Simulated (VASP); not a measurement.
The system is Sc4GeSe.

```
Sc Ge Se
1.0
    -3.38131    3.38131    2.87373
     3.38131   -3.38131    2.87373
     3.38131    3.38131   -2.87373
Sc Ge Se
4 1 1
Direct
  0.00000 0.33151 0.33151
  0.00000 0.66849 0.66849
  0.33151 0.00000 0.33151
  0.66849 0.00000 0.66849
  0.50000 0.50000 0.00000
  0.00000 0.00000 0.00000
```

The cell was generated, and may not be a known phase.

- Program: VASP 6.6.1
- Task: relaxation of cell and atoms
- Functional: PBE
- Potentials or basis: VASP PAW PBE potentials, release 64 (Sc_sv, Ge_d, Se)
- Cutoff: 600 eV
- k mesh: 4 × 4 × 4
- Occupations: gaussian, width 0.1 eV
- Spin: no spin polarisation

At the start: pressure 16.9 GPa; volume 21.90 Å³/atom.

Question: Where does the relaxation end?

Answer: Over 9 steps the energy falls by 489.0 meV/atom and the volume is 28.42 Å³/atom (+29.7 %); space group I4/mmm (No. 139, to 0.1 Å) before and after.

Step by step:
```
step  energy change (eV)  largest force (eV/Å)  pressure (GPa)  volume (Å³)
   1              0.0000                1.7696           16.89       131.42
   2             -1.8024                2.2690           -2.72       179.06
   3             -2.0328                1.7113            0.48       161.74
   4             -2.0329                1.8256           -0.12       164.09
   5             -2.6361                1.0597           -0.60       169.53
   6             -2.8952                0.3257           -1.14       174.40
   7             -2.9105                0.1192           -1.33       175.78
   8             -2.9311                0.0093            0.54       168.66
   9             -2.9343                0.0277            0.03       170.51
```

Final structure:
```cif
data_structure
_symmetry_space_group_name_H-M 'P 1'
_symmetry_Int_Tables_number 1
_cell_length_a 6.2509
_cell_length_b 6.2509
_cell_length_c 6.2509
_cell_angle_alpha 100.494
_cell_angle_beta 100.494
_cell_angle_gamma 129.474
_cell_volume 170.51
loop_
_atom_site_label
_atom_site_type_symbol
_atom_site_fract_x
_atom_site_fract_y
_atom_site_fract_z
_atom_site_occupancy
Sc1 Sc 0.00000 0.31917 0.31917 1
Sc2 Sc 0.00000 0.68083 0.68083 1
Sc3 Sc 0.31917 0.00000 0.31917 1
Sc4 Sc 0.68083 0.00000 0.68083 1
Ge1 Ge 0.50000 0.50000 0.00000 1
Se1 Se 0.00000 0.00000 0.00000 1
```

Caveat: the volume moved by over 15 % at a fixed basis, so the end points are rough.

Time and hardware: the PBE cell relaxation behind this (6 atoms in its input) took 10 min on one MPI rank of Intel Xeon 8259CL. Launch command: `mpirun -np 1 vasp_std > vasp.out`. The host was shared, so the time is rough.
